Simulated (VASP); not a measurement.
Input of a VASP 6.6.1 run:

Contents of INCAR:

```
SYSTEM = MgNb4O10
PREC = Accurate
ENCUT = 520
EDIFF = 1E-7
ISMEAR = -1
SIGMA = 0.02
LREAL = Auto
LASPH = .True.
NELM = 80
ALGO = Normal
ISIF = 2
LWAVE = .False.
LCHARG = .False.
GGA = PE
NBANDS = 70
```

KPOINTS

```
Automatic mesh
0
Gamma
  6 4 4
  0 0 0
```

POSCAR

```
MgNb4O10
1.0
    5.0766081908      0.0001371724     -0.0006441664
    0.0062331048      5.6506307075     -0.0002173479
    2.4716938093      1.5687922196      6.3333022242
Mg Nb O
1 4 10
Direct
    0.2389707316      0.3488343389      0.0552958374
    0.8726110822      0.2735815342      0.7407196201
    0.5926825901      0.1974708006      0.3381453994
    0.1304827843      0.7307298837      0.2723356849
    0.3992540632      0.7961628979      0.6794208636
    0.8691663780      0.3717699332      0.3929000931
    0.2469432552      0.1500931576      0.6034406918
    0.1368303366      0.6386709647      0.5908429540
    0.7423837225      0.8485940534      0.4004405666
    0.1368298187      0.7293730838      0.0006847607
    0.8922482747      0.2459293612      0.0108622145
    0.4177033140      0.4979547042      0.2308268128
    0.6547745494      1.0005629250      0.7694787645
    0.5573798227      0.4814166631      0.7788717092
    0.3376652767      0.0340946983      0.2098080275
```

Potentials or basis: VASP PAW PBE potentials, release 64 (Mg, Nb_sv, O).

Command:

```console
$ cat potpaw_PBE.64/Mg/POTCAR potpaw_PBE.64/Nb_sv/POTCAR potpaw_PBE.64/O/POTCAR > POTCAR
$ mpirun -np 1 vasp_std > vasp.out
```

(1) Predict the largest force.

(2) Estimate the pressure.

(3) What does it give for the band gap on the k mesh?

## Answers

(1) 0.028 eV/Å.

(2) -0.4 GPa.

(3) 0.33 eV (least direct gap 0.35 eV).

Timing: the PBE single point behind this (15 atoms in its input) took 50 min of wall time on one MPI rank of Intel Xeon 8259CL. The host was shared with other jobs, which can slow a run.
